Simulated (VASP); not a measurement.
Write the native input for VASP 6.6.1 that does the following.

```
Task                   : single point
Functional             : PBE
Potentials or basis    : VASP PAW PBE potentials, release 64 (Co, Si)
Cutoff                 : 600 eV
k mesh                 : 3 × 3 × 3
Occupations            : fermi-dirac, width 0.5 eV
Spin                   : no spin polarisation
Dipole correction      : no
Further INCAR settings : ALGO = Normal; EDIFF = 1e-06; NBANDS = 46
```

The structure of CoSi2 lies in POSCAR:

```
CoSi2
1.0
    5.4005860036      0.0000000000      0.0000000000
    0.0000000000      5.4005860036      0.0000000000
    0.0000000000      0.0000000000      5.4005860036
Co Si
4 8
Direct
    0.0000000000      0.0000000000      0.0000000000
    0.0000000000      0.5000000000      0.5000000000
    0.5000000000      0.0000000000      0.5000000000
    0.5000000000      0.5000000000      0.0000000000
    0.2500000000      0.2500000000      0.7500000000
    0.2500000000      0.7500000000      0.2500000000
    0.7500000000      0.2500000000      0.2500000000
    0.7500000000      0.7500000000      0.7500000000
    0.2500000000      0.2500000000      0.2500000000
    0.2500000000      0.7500000000      0.7500000000
    0.7500000000      0.2500000000      0.7500000000
    0.7500000000      0.7500000000      0.2500000000
```

These files were run (other wordings do the same):

INCAR

```
  PREC = Accurate
  ENCUT = 600
  EDIFF = 1E-6
  ISMEAR = -1
  SIGMA = 0.5
  LREAL = F
  LASPH = T
  NELM = 120
  ALGO = Normal
  ISIF = 2
  LWAVE = F
  LCHARG = T
  GGA = PE
  LELF = T
  LVHAR = T
  NBANDS = 46
  GGA_COMPAT = F
```

KPOINTS

```
Automatic mesh
0
Gamma
  3 3 3
```

Potentials or basis: VASP PAW PBE potentials, release 64 (Co, Si).

Launch:

```bash
$ cat potpaw_PBE.64/Co/POTCAR potpaw_PBE.64/Si/POTCAR > POTCAR
$ mpirun -np 1 vasp_std > vasp.out
```

It gave:

```
Pressure               : -0.2 GPa
Band gap on the k mesh : zero (bands 34 and 35 overlap by 0.99 eV)
```

Caveat: the k points lie up to 0.39 Å⁻¹ apart, too coarse for converged energies and pressures of a metal; so wide a smearing shifts energies and pressures; the run has no spin polarisation.

Run time: 62 s on 1 thread of AMD EPYC 7R13 Processor (Zen 3) (shared host), peak memory 0.28 GiB.
